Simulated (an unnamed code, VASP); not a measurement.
## Two plane-wave programs on HfF5

```
CELL_PARAMETERS angstrom
4.16082 0.00000 0.00000
-2.08041 3.60338 0.00000
0.00000 0.00000 5.25909
ATOMIC_POSITIONS crystal
Hf 0.00000 0.00000 0.00000
F 0.33333 0.66667 0.50000
F 0.66667 0.33333 0.50000
F 0.50000 0.00000 0.00000
F 0.00000 0.50000 0.00000
F 0.50000 0.50000 0.00000
```

Alike in both runs: task relaxation of cell and atoms; functional PBE; k mesh 6 × 6 × 4; occupations gaussian, width 0.1 eV; no spin polarisation.

```csv
,VASP,unnamed code
version,VASP 6.6.1,unnamed code
potentials or method,"VASP PAW PBE potentials, release 64 (Hf_pv, F)","scalar-relativistic, plane waves, PAW"
plane-wave cutoff (eV),600,420
valence electrons in the cell,45,61
```

```tsv
	VASP	unnamed code	unnamed code less VASP
gap on the k mesh at the Fermi level, each at its own relaxed structure (eV)	none	none	-
relaxed volume (Å³/atom)	13.28	13.52	+0.238
relaxed length of the cell vector where the two differ most in proportion (Å)	5.086	5.124	+0.0386
```

A gap of «none» marks a metal or a gap that the smearing closes. VASP's potentials hold 45 valence electrons a cell and the unnamed code's 61, so a difference there can come from the potentials and not from the codes.

Neither program's run includes spin-orbit coupling.

How long it took:

- unnamed code: 28 s of wall time on 1 thread of an Intel Xeon Platinum 8259CL (Skylake/Cascade Lake), started by `dft run input.yaml --threads 1 --pin off --max-ram 2560MiB --backend cpu --events-out ev --progress --plain --runs-dir out`.

Each time is that of a single run on a shared host, so it is rough. The unnamed code's time covers its whole relaxation, of 6 steps. The unnamed code was a development build. These times show the scale of the cost.
